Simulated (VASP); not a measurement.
## Fe: relaxation of cell and atoms with PBEsol

The system is Fe.

```
Fe
1.0
     2.43416    0.00000    0.00000
    -1.21708    2.10804    0.00000
     0.00000    0.00000    3.84193
Fe
2
Cartesian
  0.0000 1.4054 0.9605
  1.2171 0.7027 2.8815
```

This isn't the form of Fe at room conditions, which is bcc.

* Program: VASP 6.6.1
* Task: relaxation of cell and atoms
* Functional: PBEsol
* Potentials or basis: VASP PAW PBE potentials, release 64 (Fe)
* Cutoff: 600 eV
* k mesh: 27 × 27 × 16
* Occupations: gaussian, width 0.1 eV
* Spin: no spin polarisation
* Target pressure: 12.5 GPa
* Dipole correction: no
* Further INCAR settings: ALGO = Normal; EDIFF = 1e-07; IBRION = 2; EDIFFG = -0.002; NSW = 100; ISIF = 3

The relaxed volume is 9.45 Å³/atom. The relaxed cell is a = 2.399 Å, b = 2.399 Å, c = 3.795 Å, α = 90.00°, β = 90.00°, γ = 120.00°, the space group after relaxing (to 0.1 Å) is P6_3/mmc (No. 194) and the energy change on relaxing (the run minimises the enthalpy) is +12.5 meV/atom. The ionic steps are 9 and the pressure after relaxing is 12.5 GPa. The band gap on the k mesh is zero (bands 8 and 9 overlap by 2.16 eV).

Step by step:
| step | energy change (eV) | largest force (eV/Å) | pressure (GPa) | volume (Å³) |
| --- | --- | --- | --- | --- |
| 1 | 0.0000 | 0.0000 | -1.95 | 19.71 |
| 2 | 0.3462 | 0.0000 | 54.20 | 17.28 |
| 3 | 0.0232 | 0.0000 | 12.03 | 18.93 |
| 4 | 0.0248 | 0.0000 | 12.45 | 18.91 |
| 5 | 0.0260 | 0.0000 | 12.77 | 18.90 |
| 6 | 0.0231 | 0.0000 | 11.99 | 18.93 |
| 7 | 0.0243 | 0.0000 | 12.32 | 18.92 |
| 8 | 0.0257 | 0.0000 | 12.67 | 18.90 |
| 9 | 0.0251 | 0.0000 | 12.52 | 18.91 |

Final structure:
```yaml
crystal:
  lattice:
    - [2.39859, 0.00000, 0.00000]
    - [-1.19929, 2.07724, 0.00000]
    - [0.00000, 0.00000, 3.79465]
  atoms:
    - { symbol: Fe, position: [0.33333, 0.66667, 0.25000] }
    - { symbol: Fe, position: [0.66667, 0.33333, 0.75000] }
```

Levels at points of the mesh, in eV from the Fermi level:
| k point | band 6 | band 7 | band 8 | band 9 | band 10 | band 11 |
| --- | --- | --- | --- | --- | --- | --- |
| (0.00, 0.00, 0.00) | -1.33 | -1.33 | -0.94 | -0.94 | 0.53 | 0.80 |
| (0.00, 0.00, 0.50) | -1.99 | -1.99 | -1.99 | 0.36 | 0.36 | 0.36 |

Wall time 14 min on 1 thread of Oxide Virtual Turin-like Processor, on a shared host, peak memory 0.28 GiB.

Caveat: the cell is relaxed towards a set pressure, so the run minimises the enthalpy, not the energy; the PAW data sets were made with another functional, which shifts forces and pressure a little; the run has no spin polarisation. Spin polarisation is off, so any magnetic state and its effect on volume and gap are missing.
